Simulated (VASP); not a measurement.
# HfS2 in VASP: notebook

The runs below take HfS2 through single point, with PBE+D3(BJ).

All numbers are computed with VASP 6.6.1; they aren't measurements. Logs are shortened: lines on timing, memory, paths and dates and some standing lists are left out, and cuts for length are marked.

**1. The cell of the first run**

The cell holds a slab with vacuum, 3 atoms: a = 3.474 Å, b = 3.474 Å, c = 32.000 Å, α = 90.00°, β = 90.00°, γ = 120.00°.

**2. Single point, PBE+D3(BJ)**

Input file INCAR:

```
SYSTEM = HfS2
PREC = Accurate
ENCUT = 400
EDIFF = 1E-6
ISMEAR = 0
SIGMA = 0.02
LREAL = .FALSE.
LASPH = .TRUE.
NELM = 120
ALGO = Normal
ISIF = 2
LWAVE = .FALSE.
LCHARG = .FALSE.
LDIPOL = .TRUE.
IDIPOL = 3
DIPOL = 0.5 0.5 0.500
GGA = PE
IVDW = 12
NBANDS = 18
GGA_COMPAT = .FALSE.
NELMDL = -8
```

Input file KPOINTS:

```
Automatic mesh
0
G
  9 9 1
  0 0 0
```

Input file POSCAR:

```
HfS2
1.0
    3.4740000000      0.0000000000      0.0000000000
   -1.7370000000      3.0085722527      0.0000000000
    0.0000000000      0.0000000000     32.0000000000
Hf S
1 2
Direct
    0.0000000000      0.0000000000      0.5000000000
    0.3333333333      0.6666666667      0.5490312500
    0.6666666667      0.3333333333      0.4509687500
```

Potentials or basis: VASP PAW PBE potentials, release 64 (Hf_pv, S).

The run is started by

```
$ cat potpaw_PBE.64/Hf_pv/POTCAR potpaw_PBE.64/S/POTCAR > POTCAR
$ mpirun -np 1 vasp_std > vasp.out
```

OUTCAR:

```text
SYSTEM = HfS2
   PREC = Accurate
   ENCUT = 400
   EDIFF = 1E-6
   ISMEAR = 0
   LREAL = .FALSE.
   LASPH = .TRUE.
   NELM = 120
   ISIF = 2
   GGA = PE
   IVDW = 12
   NELMDL = -8
 IVDW          = 12

 ion  position               nearest neighbor table
   1  0.000  0.000  0.500-   2 2.55   3 2.55   2 2.55   3 2.55   3 2.55   2 2.55
   2  0.333  0.667  0.549-   1 2.55   1 2.55   1 2.55
   3  0.667  0.333  0.451-   1 2.55   1 2.55   1 2.55

  LATTYP: Found a hexagonal cell.
 ALAT       =     3.4740000000
 C/A-ratio  =     9.2112838227

  Lattice vectors:

 A1 = (   3.4740000000,   0.0000000000,   0.0000000000)
 A2 = (  -1.7370000000,   3.0085722527,   0.0000000000)
 A3 = (   0.0000000000,   0.0000000000,  32.0000000000)

Analysis of symmetry for initial positions (statically):
=====================================================================
 Subroutine PRICEL returns:
 Original cell was already a primitive cell.

 Routine SETGRP: Setting up the symmetry group for a
 hexagonal supercell.

 Subroutine GETGRP returns: Found 12 space group operations
 (whereof 12 operations were pure point group operations)
 out of a pool of 24 trial point group operations.

The static configuration has the point symmetry D_3d.

Analysis of symmetry for dynamics (positions and initial velocities):
=====================================================================
 Subroutine PRICEL returns:
 Original cell was already a primitive cell.

 Routine SETGRP: Setting up the symmetry group for a
 hexagonal supercell.

 Subroutine GETGRP returns: Found 12 space group operations
 (whereof 12 operations were pure point group operations)
 out of a pool of 24 trial point group operations.

The dynamic configuration has the point symmetry D_3d.

 Subroutine INISYM returns: Found 12 space group operations
 (whereof 12 operations are pure point group operations),
 and found     1 'primitive' translations

----------------------------------------------------------------------------------------

                                     Primitive cell

  volume of cell :     334.4570

  direct lattice vectors                    reciprocal lattice vectors
     3.474000000  0.000000000  0.000000000     0.287852619  0.166191787  0.000000000
    -1.737000000  3.008572253  0.000000000     0.000000000  0.332383575  0.000000000
     0.000000000  0.000000000 32.000000000     0.000000000  0.000000000  0.031250000

  length of vectors
     3.474000000  3.474000000 32.000000000     0.332383575  0.332383575  0.031250000

  position of ions in fractional coordinates (direct lattice)
     0.000000000  0.000000000  0.500000000
     0.333333333  0.666666667  0.549031250
     0.666666667  0.333333333  0.450968750

  ion indices of the primitive-cell ions
   primitive index   ion index
                 1           1
                 2           2
                 3           3

----------------------------------------------------------------------------------------

 KPOINTS: Automatic mesh

Automatic generation of k-mesh.
 Grid dimensions read from file:
 generate k-points for:    9    9    1

 Generating k-lattice:

  Cartesian coordinates                     Fractional coordinates (reciprocal lattice)
     0.031983624  0.018465754  0.000000000     0.111111111  0.000000000  0.000000000
     0.000000000  0.036931508  0.000000000     0.000000000  0.111111111  0.000000000
     0.000000000  0.000000000  0.031250000     0.000000000  0.000000000  1.000000000

  Length of vectors
     0.036931508  0.036931508  0.031250000

  Shift w.r.t. Gamma in fractional coordinates (k-lattice)
     0.000000000  0.000000000  0.000000000

 Subroutine IBZKPT returns following result:
 ===========================================

 Found     12 irreducible k-points:

 Following reciprocal coordinates:
            Coordinates               Weight
  0.000000  0.000000  0.000000      1.000000
  0.111111 -0.000000  0.000000      6.000000
  0.222222  0.000000  0.000000      6.000000
  0.333333  0.000000  0.000000      6.000000
  0.444444  0.000000  0.000000      6.000000
  0.111111  0.111111  0.000000      6.000000
  0.222222  0.111111  0.000000     12.000000
  0.333333  0.111111  0.000000     12.000000
  0.444444  0.111111  0.000000      6.000000
  0.222222  0.222222  0.000000      6.000000
  0.333333  0.222222  0.000000     12.000000
  0.333333  0.333333  0.000000      2.000000
   k-points           NKPTS =     12   k-points in BZ     NKDIM =     12   number of bands    NBANDS=     18
   number of dos      NEDOS =    301   number of ions     NIONS =      3
   total plane-waves  NPLWV = 120960
   dimension x,y,z NGX =    24 NGY =   24 NGZ =  210
   dimension x,y,z NGXF=    48 NGYF=   48 NGZF=  420
   ions per type =               1   2
   NGX,Y,Z   is equivalent  to a cutoff of  11.49, 11.49, 10.91 a.u.
   NGXF,Y,Z  is equivalent  to a cutoff of  22.97, 22.97, 21.82 a.u.
 SYSTEM =  HfS2
   PREC   = accura    normal or accurate (medium, high low for compatibility)
   ISTART =      0    job   : 0-new  1-cont  2-samecut
   ICHARG =      2    charge: 1-file 2-atom 10-const
   ISPIN  =      1    spin polarized calculation?
   LNONCOLLINEAR =      F non collinear calculations
   LSORBIT =      F    spin-orbit coupling
   LASPH  =      T    aspherical Exc in radial PAW
   ENCUT  =  400.0 eV  29.40 Ry    5.42 a.u.   5.67  5.67 52.18*2*pi/ulx,y,z
   NELM   =    120;   NELMIN=  2; NELMDL= -8     # of ELM steps
   EDIFF  = 0.1E-05   stopping-criterion for ELM
   LREAL  =      F    real-space projection
   EDIFFG = 0.1E-04   stopping-criterion for IOM
   NSW    =      0    number of steps for IOM
   IBRION =     -1    ionic relax: 0-MD 1-quasi-New 2-CG
   NFREE  =      0    steps in history (QN), initial steepest desc. (CG)
   ISIF   =      2    stress and relaxation
   ISYM   =      2    0-nonsym 1-usesym 2-fastsym
   POTIM  = 0.5000    time-step for ionic-motion
   TEBEG  =    0.0;   TEEND  =   0.0 temperature during run
   PSTRESS=    0.0 pullay stress
   NELECT =      22.0000    total number of electrons
   NUPDOWN=      -1.0000    fix difference up-down
   EMIN   =  10.00;   EMAX   =-10.00  energy-range for DOS
   EFERMI =   0.00;   METHOD = LEGACY
   ISMEAR =     0;   SIGMA  =   0.02  broadening in eV -4-tet -1-fermi 0-gaus
   EFERMI_NEDOS =   21; number of points for ismear=-14 and -15
   IALGO  =     38    algorithm
   IMIX   =      4    mixing-type and parameters
     AMIX     =   0.40;   BMIX     =  1.00
     AMIX_MAG =   1.60;   BMIX_MAG =  1.00
  volume/ion in A,a.u.               =     111.49       752.34
  Fermi-wavevector in a.u.,A,eV,Ry     =   0.660849  1.248824  5.941957  0.436722
  Thomas-Fermi vector in A             =   1.733425
   LORBIT       =      0    0 simple, 1 ext, 2 COOP (PROOUT), +10 PAW based schemes
   GGA     = PE    functional components
   LHFCALC =     F    Hartree Fock is set to
   AEXX    =    0.0000 exact exchange contribution
   IVDW    =    12    specifies the selected vdW correction
   LEPSILON=     F    determine dielectric tensor
   LRPA    =     F    only Hartree local field effects (RPA)
 non-spin polarized calculation
 Gauss-broadening in eV      SIGMA  =   0.02
  energy-cutoff  :      400.00
  volume of cell :      334.46
 maximum number of plane-waves:      6113
 NGX is ok and might be reduce to    24
   NGX = 11   NGY = 11   NGZ =105

 dipolmoment           0.000000      0.000000      0.000000 electrons x Angstroem

 number of electron      21.9999997 magnetization

 dipolmoment           0.000000      0.000000     -0.000000 electrons x Angstroem

 Free energy of the ion-electron system (eV)
  ---------------------------------------------------
  ext. energy  EPLUGINS =         0.00000000
  ---------------------------------------------------
  free energy    TOTEN  =       -22.72078023 eV

  energy without entropy =      -22.72078023  energy(sigma->0) =      -22.72078023

 E-fermi :  -3.9102     XC(G=0):  -2.2189

 val. band max:       -4.0336903336   @ k =   0.0000   0.0000   0.0000
 cond. band min:      -3.5055785338   @ k =   0.4444   0.0000   0.0000
 fundamental gap:      0.5281117998
 Fermi energy:        -3.9102202618

 k-point     1 :       0.0000    0.0000    0.0000
  band No.  band energies     occupation
      1     -34.8386      2.00000
      2     -34.7188      2.00000
      3     -34.7188      2.00000
      4     -17.3198      2.00000
      5     -16.0661      2.00000
      6      -8.8489      2.00000
[... 10 lines left out ...]
     17       1.1554      0.00000
     18       1.5283      0.00000

 k-point     2 :       0.1111   -0.0000    0.0000
  band No.  band energies     occupation
      1     -34.8317      2.00000
      2     -34.7533      2.00000
      3     -34.7266      2.00000
      4     -17.1616      2.00000
      5     -16.0488      2.00000
      6      -8.6540      2.00000
[... 10 lines left out ...]
     17       1.5023      0.00000
     18       1.8138      0.00000

 k-point     3 :       0.2222    0.0000    0.0000
  band No.  band energies     occupation
      1     -34.8401      2.00000
      2     -34.8139      2.00000
      3     -34.7462      2.00000
      4     -16.7414      2.00000
      5     -15.9977      2.00000
      6      -8.1861      2.00000
[... 10 lines left out ...]
     17       2.2890      0.00000
     18       2.5016      0.00000

 k-point     4 :       0.3333    0.0000    0.0000
  band No.  band energies     occupation
      1     -34.9360      2.00000
      2     -34.7942      2.00000
      3     -34.7684      2.00000
      4     -16.2707      2.00000
      5     -15.8651      2.00000
      6      -8.4194      2.00000
[... 123 lines left out ...]
      4     -15.9693      2.00000
      5     -15.8833      2.00000
      6      -8.2309      2.00000
[... 10 lines left out ...]
     17       3.4552      0.00000
     18       3.6428      0.00000

 k-point    11 :       0.3333    0.2222    0.0000
  band No.  band energies     occupation
      1     -34.9614      2.00000
      2     -34.8543      2.00000
      3     -34.7756      2.00000
      4     -15.8527      2.00000
      5     -15.6445      2.00000
      6      -8.5908      2.00000
[... 10 lines left out ...]
     17       3.3676      0.00000
     18       3.8392      0.00000

 k-point    12 :       0.3333    0.3333    0.0000
  band No.  band energies     occupation
      1     -34.9182      2.00000
      2     -34.9182      2.00000
      3     -34.7723      2.00000
      4     -15.6880      2.00000
      5     -15.6880      2.00000
      6      -8.0925      2.00000
[... 10 lines left out ...]
     17       3.3200      0.00000
     18       5.0678      0.00000

------------------------ aborting loop because EDIFF is reached ----------------------------------------

 vacuum level on the upper side and lower side of the slab       (xc-potential included)        -0.007        -0.007

 Edisp (eV)   -0.73093

 E8    (eV) :    -0.3360

  FORCE on cell =-STRESS in cart. coord.  units (eV):
  Direction    XX          YY          ZZ          XY          YZ          ZX
  --------------------------------------------------------------------------------------
  -------------------------------------------------------------------------------------
  Total       1.83659     1.83659    -2.36336     0.00000     0.00000     0.00000
  in kB       8.79796     8.79796   -11.32141     0.00000     0.00000     0.00000
  external pressure =        2.09 kB  Pullay stress =        0.00 kB

 VOLUME and BASIS-vectors are now :
 -----------------------------------------------------------------------------
  energy-cutoff  :      400.00
  volume of cell :      334.46
      direct lattice vectors                 reciprocal lattice vectors
     3.474000000  0.000000000  0.000000000     0.287852619  0.166191787  0.000000000
    -1.737000000  3.008572253  0.000000000     0.000000000  0.332383575  0.000000000
     0.000000000  0.000000000 32.000000000     0.000000000  0.000000000  0.031250000

 POSITION                                       TOTAL-FORCE (eV/Angst)
 -----------------------------------------------------------------------------------
      0.00000      0.00000     16.00000        -0.000000      0.000000      0.000000
     -0.00000      2.00571     17.56900        -0.000000     -0.000000     -0.744227
      1.73700      1.00286     14.43100         0.000000      0.000000      0.744227
 -----------------------------------------------------------------------------------
    total drift:                               -0.000000     -0.000000      0.000000

  FREE ENERGIE OF THE ION-ELECTRON SYSTEM (eV)
  ---------------------------------------------------
  free  energy   TOTEN  =       -23.4517064308 eV

  energy  without entropy=      -23.4517064308  energy(sigma->0) =      -23.45170643

 vacuum level on the upper side and lower side of the slab         1.870         1.870
```

Wall time 2.4 min (1 thread of Intel Xeon (Emerald Rapids), shared host); peak memory 0.32 GiB.

Results:

```yaml
Free_energy: -23.4517 eV
Largest_force: 0.744 eV/Å
Band_gap_on_the_k_mesh: 0.53 eV (least direct gap 1.57 eV)
Dispersion_energy_per_atom: -0.244 eV
```

Forces on the atoms (eV/Å):
```
Hf   0.000  0.000  0.000
S    0.000  0.000 -0.744
S    0.000  0.000  0.744
```

Caveat: semilocal functionals underestimate gaps, and a narrow one can read as zero; spin-orbit coupling is left out, which moves the levels of the heavy elements.

**3. Single point, PBE+D3(BJ)**

This run uses another cell than the first one.

Changes to INCAR since step 2:

```diff
@@ -12,3 +12,3 @@
 LWAVE = .FALSE.
-LCHARG = .FALSE.
+LCHARG = .TRUE.
 LDIPOL = .TRUE.
@@ -18,2 +18,5 @@
 IVDW = 12
+LELF = .TRUE.
+LVHAR = .TRUE.
+LVACPOTAV = .TRUE.
 NBANDS = 18
```

KPOINTS is that of step 2.

Input file POSCAR:

```
HfS2
1.0
    3.7630000000      0.0000000000      0.0000000000
   -1.8815000000      3.2588535944      0.0000000000
    0.0000000000      0.0000000000     32.0000000000
Hf S
1 2
Direct
    0.0000000000      0.0000000000      0.5000000000
    0.3333333333      0.6666666667      0.5490312500
    0.6666666667      0.3333333333      0.4509687500
```

Potentials or basis: VASP PAW PBE potentials, release 64 (Hf_pv, S).

The run is started by

```
$ cat potpaw_PBE.64/Hf_pv/POTCAR potpaw_PBE.64/S/POTCAR > POTCAR
$ mpirun -np 1 vasp_std > vasp.out
```

It took 4.7 min on 1 thread of Intel Xeon 8481C, shared host; peak memory 0.41 GiB.

It converged, with:

```yaml
Free_energy: -23.1429 eV
Largest_force: 1.812 eV/Å
Band_gap_on_the_k_mesh: 1.20 eV (least direct gap 2.02 eV)
Dispersion_energy_per_atom: -0.204 eV
```

Forces on the atoms (eV/Å):
```
Hf   0.000  0.000  0.000
S    0.000  0.000 -1.812
S    0.000  0.000  1.812
```

Levels at points of the mesh, in eV from the valence-band top:
```
           k point  band 8  band 9  band 10  band 11  band 12  band 13  band 14  band 15
(0.00, 0.00, 0.00)   -2.04   -0.80     0.00     0.00     2.02     2.02     2.40     4.78
```

Caveat: spin-orbit coupling is left out, which moves the levels of the heavy elements.
